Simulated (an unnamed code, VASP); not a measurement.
# C: VASP beside the unnamed code

INCAR

```
SYSTEM = C
  PREC = Accurate
  ENCUT = 520
  EDIFF = 1E-6
  ISMEAR = 0
  SIGMA = 0.05
  LREAL = .False.
  LASPH = .True.
  NELM = 100
  ALGO = Normal
  ISIF = 2
  LWAVE = .False.
  LCHARG = .True.
  LELF = .True.
  LVHAR = .True.
  NBANDS = 36
```

Contents of KPOINTS:

```
Automatic mesh
0
Gamma
  12 12 2
  0 0 0
```

The input POSCAR:

```
C
1.0
    2.3177000000      0.0000000000      0.0000000000
   -1.1588500000      2.0071870784      0.0000000000
    0.0000000000      0.0000000000     12.7015000000
C
12
Direct
    0.0000000000      0.0000000000      0.1868599868
    0.0000000000      0.0000000000      0.6868599868
    0.0000000000      0.0000000000      0.3131400132
    0.0000000000      0.0000000000      0.8131400132
    0.3333333333      0.6666666667      0.5207718743
    0.6666666667      0.3333333333      0.0207718743
    0.3333333333      0.6666666667      0.9792281257
    0.6666666667      0.3333333333      0.4792281257
    0.3333333333      0.6666666667      0.6450609412
    0.6666666667      0.3333333333      0.1450609412
    0.3333333333      0.6666666667      0.8549390588
    0.6666666667      0.3333333333      0.3549390588
```

Input for the unnamed code:

```yaml
crystal:
  lattice:
    - [2.3177, 0.0, 0.0]
    - [-1.15885, 2.0071870784, 0.0]
    - [0.0, 0.0, 12.7015]
  atoms:
    - { symbol: C, position: [0.0, 0.0, 0.1868599868] }
    - { symbol: C, position: [0.0, 0.0, 0.6868599868] }
    - { symbol: C, position: [0.0, 0.0, 0.3131400132] }
    - { symbol: C, position: [0.0, 0.0, 0.8131400132] }
    - { symbol: C, position: [0.3333333333, 0.6666666667, 0.5207718743] }
    - { symbol: C, position: [0.6666666667, 0.3333333333, 0.0207718743] }
    - { symbol: C, position: [0.3333333333, 0.6666666667, 0.9792281257] }
    - { symbol: C, position: [0.6666666667, 0.3333333333, 0.4792281257] }
    - { symbol: C, position: [0.3333333333, 0.6666666667, 0.6450609412] }
    - { symbol: C, position: [0.6666666667, 0.3333333333, 0.1450609412] }
    - { symbol: C, position: [0.3333333333, 0.6666666667, 0.8549390588] }
    - { symbol: C, position: [0.6666666667, 0.3333333333, 0.3549390588] }
basis:
  ecutwfc: 520.0
kpoints:
  mp_grid: { grid: [12, 12, 2] }
hamiltonian:
  xc: lda
  pseudopotentials: { kind: paw, paw: { folder: soft_1 } }
scf:
  occupations: { method: gaussian, width: 0.05 }
output:
  forces: true
  stress: true
  eigenvalues: true
```

Alike in both runs: task single point; functional LDA; k mesh 12 × 12 × 2; occupations gaussian, width 0.05 eV; no spin polarisation.

|  | VASP | unnamed code |
| --- | --- | --- |
| version | VASP 6.6.1 | unnamed code |
| potentials or method | VASP PAW LDA potentials, release 64 (C), cutoff 520 eV | scalar-relativistic, plane waves, PAW |
| valence electrons in the cell | 48 | 48 |

```tsv
	VASP	unnamed code	unnamed code less VASP
gap on the k mesh at the Fermi level (eV)	2.75	2.75	0.000
least direct gap on the mesh (eV)	2.75	2.75	0.000
rms of the force components (eV/Å)	0.383	0.361	-0.0221
```

LDA's correlation is that of Perdew and Zunger in VASP and of Perdew and Wang (1992) in the unnamed code. Atom by atom the forces differ by 0.022 eV/Å (rms over components).

Run times:

|  | VASP | unnamed code |
| --- | --- | --- |
| wall time | not given | 5.7 s |
| run on | 1 core | 2 threads |
| processor | AMD EPYC 7R13 (Zen 3) | Arm Neoverse N1 |
| launch command | `mpirun -np 1 vasp_std > vasp.out` | `dft run input.yaml --threads 2 --pin off --max-ram 4096MiB --backend cpu --events-out ev --progress --plain --runs-dir out` |

Each run was timed once on a host shared with other jobs, which can slow it. A run may also have computed things that aren't shown. The unnamed code was a development build.
